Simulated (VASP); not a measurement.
# K2S (Fm-3m) in VASP: notebook

Aim: see how the results for K2S move with the level of theory and the settings. Levels: PBE, LDA, PBEsol, r2SCAN. Tasks: single point.

Everything below comes from runs of VASP 6.6.1. Logs are shortened: lines on timing, memory, paths and dates and some standing lists are left out, and cuts for length are marked.

## 1. The cell of the first run

The structure is cubic, space group Fm-3m (No. 225). The conventional cell has a = 7.414 Å, b = 7.414 Å, c = 7.414 Å, α = 90.00°, β = 90.00°, γ = 90.00°. Within 4.2 Å of K (site symmetry -43m) lie 4 S at 3.21 Å and 6 K at 3.71 Å. S (site symmetry m-3m) has 8 K at 3.21 Å within 4.2 Å.

## 2. Single point, PBE

File INCAR:

```
PREC     = Accurate       # precision mode
ENCUT    = 500            # plane-wave cutoff, eV
EDIFF    = 1E-6           # SCF threshold, eV
ISMEAR   = 0              # smearing method
SIGMA    = 0.01           # smearing width, eV
LREAL    = False          # projectors in reciprocal space
LASPH    = True           # aspherical terms in the spheres
NELM     = 120            # most SCF steps
ALGO     = Normal         # electronic algorithm
ISIF     = 2              # what is computed and relaxed
LWAVE    = False          # write WAVECAR
LCHARG   = False          # write CHGCAR
GGA      = PE             # functional
NBANDS   = 19             # bands
GGA_COMPAT= False
```

File KPOINTS:

```
Automatic mesh
0
Gamma
  4 4 4
```

File POSCAR:

```
K2S
1.0
    0.0000000000      3.7069394613      3.7069394613
    3.7069394613      0.0000000000      3.7069394613
    3.7069394613      3.7069394613      0.0000000000
K S
2 1
Direct
    0.2500000000      0.2500000000      0.2500000000
    0.7500000000      0.7500000000      0.7500000000
    0.0000000000      0.0000000000      0.0000000000
```

Potentials or basis: VASP PAW PBE potentials, release 64 (K_sv, S).

Started as:

```sh
$ cat potpaw_PBE.64/K_sv/POTCAR potpaw_PBE.64/S/POTCAR > POTCAR
$ mpirun -np 1 vasp_std > vasp.out
```

OUTCAR:

```text
PREC = Accurate
   ENCUT = 500
   EDIFF = 1E-6
   ISMEAR = 0
   LREAL = False
   LASPH = True
   NELM = 120
   ISIF = 2
   GGA = PE

 ion  position               nearest neighbor table
   1  0.250  0.250  0.250-   3 3.21   3 3.21   3 3.21   3 3.21   2 3.71   2 3.71   2 3.71   2 3.71
                             2 3.71   2 3.71
   2  0.750  0.750  0.750-   3 3.21   3 3.21   3 3.21   3 3.21   1 3.71   1 3.71   1 3.71   1 3.71
                             1 3.71   1 3.71
   3  0.000  0.000  0.000-   1 3.21   2 3.21   2 3.21   2 3.21   2 3.21   1 3.21   1 3.21   1 3.21

  LATTYP: Found a face centered cubic cell.
 ALAT       =     7.4138789226

  Lattice vectors:

 A1 = (   0.0000000000,   3.7069394613,   3.7069394613)
 A2 = (   3.7069394613,   0.0000000000,   3.7069394613)
 A3 = (   3.7069394613,   3.7069394613,   0.0000000000)

Analysis of symmetry for initial positions (statically):
=====================================================================
 Subroutine PRICEL returns:
 Original cell was already a primitive cell.

 Routine SETGRP: Setting up the symmetry group for a
 face centered cubic supercell.

 Subroutine GETGRP returns: Found 48 space group operations
 (whereof 48 operations were pure point group operations)
 out of a pool of 48 trial point group operations.

The static configuration has the point symmetry O_h .

Analysis of symmetry for dynamics (positions and initial velocities):
=====================================================================
 Subroutine PRICEL returns:
 Original cell was already a primitive cell.

 Routine SETGRP: Setting up the symmetry group for a
 face centered cubic supercell.

 Subroutine GETGRP returns: Found 48 space group operations
 (whereof 48 operations were pure point group operations)
 out of a pool of 48 trial point group operations.

The dynamic configuration has the point symmetry O_h .

 Subroutine INISYM returns: Found 48 space group operations
 (whereof 48 operations are pure point group operations),
 and found     1 'primitive' translations

----------------------------------------------------------------------------------------

                                     Primitive cell

  volume of cell :     101.8771

  direct lattice vectors                    reciprocal lattice vectors
     0.000000000  3.706939461  3.706939461    -0.134882160  0.134882160  0.134882160
     3.706939461  0.000000000  3.706939461     0.134882160 -0.134882160  0.134882160
     3.706939461  3.706939461  0.000000000     0.134882160  0.134882160 -0.134882160

  length of vectors
     5.242404061  5.242404061  5.242404061     0.233622753  0.233622753  0.233622753

  position of ions in fractional coordinates (direct lattice)
     0.250000000  0.250000000  0.250000000
     0.750000000  0.750000000  0.750000000
     0.000000000  0.000000000  0.000000000

  ion indices of the primitive-cell ions
   primitive index   ion index
                 1           1
                 2           2
                 3           3

----------------------------------------------------------------------------------------

 KPOINTS: Automatic mesh

Automatic generation of k-mesh.
 Grid dimensions read from file:
 generate k-points for:    4    4    4

 Generating k-lattice:

  Cartesian coordinates                     Fractional coordinates (reciprocal lattice)
    -0.033720540  0.033720540  0.033720540     0.250000000  0.000000000  0.000000000
     0.033720540 -0.033720540  0.033720540     0.000000000  0.250000000  0.000000000
     0.033720540  0.033720540 -0.033720540     0.000000000  0.000000000  0.250000000

  Length of vectors
     0.058405688  0.058405688  0.058405688

  Shift w.r.t. Gamma in fractional coordinates (k-lattice)
     0.000000000  0.000000000  0.000000000

 Subroutine IBZKPT returns following result:
 ===========================================

 Found      8 irreducible k-points:

 Following reciprocal coordinates:
            Coordinates               Weight
  0.000000  0.000000  0.000000      1.000000
  0.250000  0.000000  0.000000      8.000000
  0.500000  0.000000  0.000000      4.000000
  0.250000  0.250000  0.000000      6.000000
  0.500000  0.250000  0.000000     24.000000
 -0.250000  0.250000  0.000000     12.000000
  0.500000  0.500000  0.000000      3.000000
 -0.250000  0.500000  0.250000      6.000000
   k-points           NKPTS =      8   k-points in BZ     NKDIM =      8   number of bands    NBANDS=     19
   number of dos      NEDOS =    301   number of ions     NIONS =      3
   total plane-waves  NPLWV =  64000
   dimension x,y,z NGX =    40 NGY =   40 NGZ =   40
   dimension x,y,z NGXF=    80 NGYF=   80 NGZF=   80
   ions per type =               2   1
   NGX,Y,Z   is equivalent  to a cutoff of  12.68, 12.68, 12.68 a.u.
   NGXF,Y,Z  is equivalent  to a cutoff of  25.37, 25.37, 25.37 a.u.
 SYSTEM =  unknown system
   PREC   = accura    normal or accurate (medium, high low for compatibility)
[... 39 lines left out ...]
 non-spin polarized calculation
 Gauss-broadening in eV      SIGMA  =   0.01
  energy-cutoff  :      500.00
  volume of cell :      101.88
 maximum number of plane-waves:      2637
 NGX is ok and might be reduce to    40
   NGX = 19   NGY = 19   NGZ = 19

 number of electron      23.9999997 magnetization

 Free energy of the ion-electron system (eV)
  ---------------------------------------------------
  ext. energy  EPLUGINS =         0.00000000
  ---------------------------------------------------
  free energy    TOTEN  =        -9.41734888 eV

  energy without entropy =       -9.41734888  energy(sigma->0) =       -9.41734888

 E-fermi :  -0.2627     XC(G=0):  -7.3238

 val. band max:       -0.3589854550   @ k =   0.5000   0.5000   0.0000
 cond. band min:       2.0114048255   @ k =   0.0000   0.0000   0.0000
 fundamental gap:      2.3703902805
 Fermi energy:        -0.2627349873

 k-point     1 :       0.0000    0.0000    0.0000
  band No.  band energies     occupation
      1     -29.5863      2.00000
      2     -29.5052      2.00000
      3     -13.1790      2.00000
      4     -13.1790      2.00000
      5     -13.1790      2.00000
      6     -12.9440      2.00000
[... 11 lines left out ...]
     18       7.1005      0.00000
     19       8.0281      0.00000

 k-point     2 :       0.2500    0.0000    0.0000
  band No.  band energies     occupation
      1     -29.5739      2.00000
      2     -29.5167      2.00000
      3     -13.1681      2.00000
      4     -13.1486      2.00000
      5     -13.1486      2.00000
      6     -13.0247      2.00000
[... 11 lines left out ...]
     18       7.3189      0.00000
     19       7.3189      0.00000

 k-point     3 :       0.5000    0.0000    0.0000
  band No.  band energies     occupation
      1     -29.5449      2.00000
      2     -29.5448      2.00000
      3     -13.1682      2.00000
      4     -13.0885      2.00000
      5     -13.0742      2.00000
      6     -13.0742      2.00000
[... 11 lines left out ...]
     18       7.2378      0.00000
     19       7.3764      0.00000

 k-point     4 :       0.2500    0.2500    0.0000
  band No.  band energies     occupation
      1     -29.5721      2.00000
      2     -29.5181      2.00000
      3     -13.2095      2.00000
      4     -13.2095      2.00000
      5     -13.1712      2.00000
      6     -13.0305      2.00000
[... 11 lines left out ...]
     18       7.0584      0.00000
     19       7.2714      0.00000

 k-point     5 :       0.5000    0.2500    0.0000
  band No.  band energies     occupation
      1     -29.5541      2.00000
      2     -29.5351      2.00000
      3     -13.2998      2.00000
      4     -13.2009      2.00000
      5     -13.1889      2.00000
      6     -12.9654      2.00000
[... 11 lines left out ...]
     18       7.0155      0.00000
     19       7.6980      0.00000

 k-point     6 :      -0.2500    0.2500    0.0000
  band No.  band energies     occupation
      1     -29.5583      2.00000
      2     -29.5313      2.00000
      3     -13.2715      2.00000
      4     -13.1434      2.00000
      5     -13.0936      2.00000
      6     -13.0627      2.00000
[... 11 lines left out ...]
     18       6.8533      0.00000
     19       7.6637      0.00000

 k-point     7 :       0.5000    0.5000    0.0000
  band No.  band energies     occupation
      1     -29.5578      2.00000
      2     -29.5309      2.00000
      3     -13.3784      2.00000
      4     -13.2395      2.00000
      5     -13.2395      2.00000
      6     -12.9076      2.00000
[... 11 lines left out ...]
     18       7.2256      0.00000
     19       7.3797      0.00000

 k-point     8 :      -0.2500    0.5000    0.2500
  band No.  band energies     occupation
      1     -29.5444      2.00000
      2     -29.5444      2.00000
      3     -13.3534      2.00000
      4     -13.2661      2.00000
      5     -13.0770      2.00000
      6     -13.0770      2.00000
[... 11 lines left out ...]
     18       6.9236      0.00000
     19       7.4566      0.00000

------------------------ aborting loop because EDIFF is reached ----------------------------------------

  FORCE on cell =-STRESS in cart. coord.  units (eV):
  Direction    XX          YY          ZZ          XY          YZ          ZX
  --------------------------------------------------------------------------------------
  -------------------------------------------------------------------------------------
  Total        0.2587533      0.2587533      0.2587533      0.0000000      0.0000000     -0.0000000
  in kB        4.0693026      4.0693026      4.0693026      0.0000000      0.0000000     -0.0000000
  external PRESSURE =       4.0693026 kB  Pullay stress =       0.0000000 kB

 VOLUME and BASIS-vectors are now :
 -----------------------------------------------------------------------------
  energy-cutoff  :      500.00
  volume of cell :      101.88
      direct lattice vectors                 reciprocal lattice vectors
     0.000000000  3.706939461  3.706939461    -0.134882160  0.134882160  0.134882160
     3.706939461  0.000000000  3.706939461     0.134882160 -0.134882160  0.134882160
     3.706939461  3.706939461  0.000000000     0.134882160  0.134882160 -0.134882160

 POSITION                                       TOTAL-FORCE (eV/Angst)
 -----------------------------------------------------------------------------------
      1.85347      1.85347      1.85347         0.000000      0.000000      0.000000
      5.56041      5.56041      5.56041        -0.000000     -0.000000     -0.000000
      0.00000      0.00000      0.00000        -0.000000     -0.000000     -0.000000
 -----------------------------------------------------------------------------------
    total drift:                               -0.000000     -0.000000      0.000000

  FREE ENERGIE OF THE ION-ELECTRON SYSTEM (eV)
  ---------------------------------------------------
  free  energy   TOTEN  =        -9.4173488819 eV

  energy  without entropy=       -9.4173488819  energy(sigma->0) =       -9.41734888
```

It took 35 s on 1 thread of Intel Xeon Platinum 8259CL at 2.50GHz (Skylake/Cascade Lake), shared host; peak memory 0.23 GiB.

What came out:

```
Free energy            : -9.4173 eV
Pressure               : 0.4 GPa
Band gap on the k mesh : 2.37 eV (least direct gap 2.56 eV)
```

Levels at points of the mesh, in eV from the valence-band top:
| k point | band 10 | band 11 | band 12 | band 13 | band 14 | band 15 |
| --- | --- | --- | --- | --- | --- | --- |
| (0.00, 0.00, 0.00) | -0.19 | -0.19 | -0.19 | 2.37 | 5.46 | 5.46 |
| (0.50, 0.00, 0.00) | -0.62 | -0.06 | -0.06 | 4.71 | 5.00 | 5.81 |
| (0.50, 0.50, 0.00) | -0.74 | 0.00 | 0.00 | 3.51 | 5.28 | 6.58 |

A k mesh can miss the band edges.

## 3. Single point, PBE

File INCAR:

```
PREC = Accurate
ENCUT = 500
EDIFF = 1E-6
ISMEAR = -1
SIGMA = 0.02
LREAL = F
LASPH = T
NELM = 120
ALGO = Normal
ISIF = 2
LWAVE = F
LCHARG = T
GGA = PE
LELF = T
LVHAR = T
NBANDS = 19
GGA_COMPAT = F
```

File KPOINTS:

```
regular mesh
0
Gamma
  6 6 6
```

POSCAR is that of step 2.

Potentials or basis: VASP PAW PBE potentials, release 64 (K_sv, S).

Started as:

```sh
$ cat potpaw_PBE.64/K_sv/POTCAR potpaw_PBE.64/S/POTCAR > POTCAR
$ mpirun -np 1 vasp_std > vasp.out
```

It took 54 s on 1 thread of Intel Xeon Platinum 8259CL at 2.50GHz (Skylake/Cascade Lake), shared host; peak memory 0.23 GiB.

Results (log left out):

```
Free energy            : -9.4176 eV
Pressure               : 0.4 GPa
Band gap on the k mesh : 2.37 eV (least direct gap 2.56 eV)
```

Levels at points of the mesh, in eV from the valence-band top:
```csv
k point,band 9,band 10,band 11,band 12,band 13,band 14,band 15,band 16
"(0.00, 0.00, 0.00)",-9.61,-0.19,-0.19,-0.19,2.37,5.46,5.46,7.46
"(0.50, 0.00, 0.00)",-9.42,-0.62,-0.06,-0.06,4.71,5.00,5.81,5.81
"(0.50, 0.50, 0.00)",-9.37,-0.74,0.00,0.00,3.51,5.28,6.58,6.61
```

A k mesh can miss the band edges.

## 4. Single point, LDA

File INCAR:

```
ALGO     = Normal         # electronic algorithm
EDIFF    = 1E-6           # SCF threshold, eV
ENCUT    = 500            # plane-wave cutoff, eV
GGA_COMPAT= F            
ISIF     = 2              # what is computed and relaxed
ISMEAR   = 0              # smearing method
LASPH    = T              # aspherical terms in the spheres
LCHARG   = F              # write CHGCAR
LREAL    = F              # projectors in reciprocal space
LWAVE    = F              # write WAVECAR
NBANDS   = 19             # bands
NELM     = 120            # most SCF steps
PREC     = Accurate       # precision mode
SIGMA    = 0.01           # smearing width, eV
```

File KPOINTS:

```
k-points
0
Gamma
  6 6 6
```

POSCAR is that of step 3.

Potentials or basis: VASP PAW LDA potentials, release 64 (K_sv, S).

Started as:

```sh
$ cat potpaw_LDA.64/K_sv/POTCAR potpaw_LDA.64/S/POTCAR > POTCAR
$ mpirun -np 1 vasp_std > vasp.out
```

It took 56 s on 1 thread of Intel Xeon Platinum 8259CL at 2.50GHz (Skylake/Cascade Lake), shared host; peak memory 0.2 GiB.

The run converged. Its results:

```yaml
Free_energy: -10.3586 eV
Pressure: -1.7 GPa
Band_gap_on_the_k_mesh: 2.10 eV (least direct gap 2.31 eV)
```

Levels at points of the mesh, in eV from the valence-band top:
| k point | band 10 | band 11 | band 12 | band 13 | band 14 | band 15 |
| --- | --- | --- | --- | --- | --- | --- |
| (0.00, 0.00, 0.00) | -0.20 | -0.20 | -0.20 | 2.10 | 5.27 | 5.27 |
| (0.50, 0.00, 0.00) | -0.66 | -0.07 | -0.07 | 4.50 | 4.74 | 5.61 |
| (0.50, 0.50, 0.00) | -0.79 | 0.00 | 0.00 | 3.29 | 5.04 | 6.36 |

## 5. Single point, PBEsol

File INCAR:

```
PREC = Accurate
ENCUT = 500
EDIFF = 1E-6
ISMEAR = 0
SIGMA = 0.01
LREAL = False
LASPH = True
NELM = 120
ALGO = Normal
ISIF = 2
LWAVE = False
LCHARG = False
GGA = PS
NBANDS = 19
GGA_COMPAT = False
```

File KPOINTS:

```
Automatic mesh
0
Gamma
  6 6 6
```

POSCAR is that of step 4.

Potentials or basis: VASP PAW PBE potentials, release 64 (K_sv, S).

Started as:

```sh
$ cat potpaw_PBE.64/K_sv/POTCAR potpaw_PBE.64/S/POTCAR > POTCAR
$ mpirun -np 1 vasp_std > vasp.out
```

Wall time 52 s (1 thread of Intel Xeon Platinum 8259CL at 2.50GHz (Skylake/Cascade Lake), shared host); peak memory 0.23 GiB.

It converged, with:

* Free energy: -9.8592 eV
* Pressure: -0.5 GPa
* Band gap on the k mesh: 2.27 eV (least direct gap 2.47 eV)

Levels at points of the mesh, in eV from the valence-band top:
```tsv
k point	band 8	band 9	band 10	band 11	band 12	band 13	band 14	band 15	band 16	band 17
(0.00, 0.00, 0.00)	-12.46	-9.59	-0.20	-0.20	-0.20	2.27	5.41	5.41	7.44	7.44
(0.50, 0.00, 0.00)	-12.58	-9.38	-0.63	-0.07	-0.07	4.62	4.92	5.76	5.76	7.57
(0.50, 0.50, 0.00)	-12.39	-9.34	-0.76	0.00	0.00	3.42	5.22	6.53	6.57	7.55
```

Caveat: the PAW data sets were made with another functional, which shifts forces and pressure a little. A k mesh can miss the band edges.

## 6. Single point, r2SCAN

POSCAR is that of step 5.

File INCAR.step1:

```
ALGO = Normal
EDIFF = 1E-5
ENCUT = 550
GGA = PE
GGA_COMPAT = F
ISMEAR = 0
LASPH = T
LCHARG = F
LREAL = F
LWAVE = T
NBANDS = 19
NELM = 120
PREC = Accurate
SIGMA = 0.01
```

File INCAR.step2:

```
ALGO = Normal
EDIFF = 1E-6
ENCUT = 550
GGA_COMPAT = F
ISIF = 2
ISMEAR = 0
ISTART = 1
LASPH = T
LCHARG = F
LMIXTAU = T
LREAL = F
LWAVE = F
METAGGA = R2SCAN
NBANDS = 19
NELM = 120
PREC = Accurate
SIGMA = 0.01
```

File KPOINTS:

```
k-points
0
Gamma
  6 6 6
```

Potentials or basis: VASP PAW PBE potentials, release 64 (K_sv, S).

Started as:

```sh
$ cat potpaw_PBE.64/K_sv/POTCAR potpaw_PBE.64/S/POTCAR > POTCAR
$ cp INCAR.step1 INCAR
$ mpirun -np 1 vasp_std > vasp.out
$ cp INCAR.step2 INCAR
$ mpirun -np 1 vasp_std > vasp.out
```

It took 3.3 min on 1 thread of Intel Xeon Platinum 8259CL at 2.50GHz (Skylake/Cascade Lake), shared host; peak memory 0.26 GiB.

The run converged. Its results:

- Free energy: -23.8137 eV
- Pressure: 0.0 GPa
- Band gap on the k mesh: 2.75 eV (least direct gap 2.94 eV)

Levels at points of the mesh, in eV from the valence-band top:
| k point | band 9 | band 10 | band 11 | band 12 | band 13 | band 14 | band 15 | band 16 |
| --- | --- | --- | --- | --- | --- | --- | --- | --- |
| (0.00, 0.00, 0.00) | -10.04 | -0.19 | -0.19 | -0.19 | 2.75 | 5.95 | 5.95 | 7.99 |
| (0.50, 0.00, 0.00) | -9.84 | -0.60 | -0.06 | -0.06 | 4.95 | 5.60 | 6.25 | 6.25 |
| (0.50, 0.50, 0.00) | -9.79 | -0.71 | 0.00 | 0.00 | 3.71 | 5.89 | 7.17 | 7.20 |

Caveat: the PAW data sets were made with another functional, which shifts forces and pressure a little.

## 7. The runs side by side

```csv
level,potentials or basis,k mesh,cutoff (eV),smearing,gap on the mesh (eV),pressure (GPa)
PBE,"VASP PAW PBE potentials, release 64 (K_sv, S)",4 × 4 × 4,500,gaussian 0.01 eV,2.37,0.4
PBE,"VASP PAW PBE potentials, release 64 (K_sv, S)",6 × 6 × 6,500,fermi-dirac 0.02 eV,2.37,0.4
LDA,"VASP PAW LDA potentials, release 64 (K_sv, S)",6 × 6 × 6,500,gaussian 0.01 eV,2.10,-1.7
PBEsol,"VASP PAW PBE potentials, release 64 (K_sv, S)",6 × 6 × 6,500,gaussian 0.01 eV,2.27,-0.5
r2SCAN,"VASP PAW PBE potentials, release 64 (K_sv, S)",6 × 6 × 6,550,gaussian 0.01 eV,2.75,0.0
```

Alike in all rows: task single point; no spin polarisation; cell as given.

Caveats: the PAW data sets were made with another functional, which shifts forces and pressure a little (at least some runs).

Absolute energies hang on the potentials; compare differences alone.
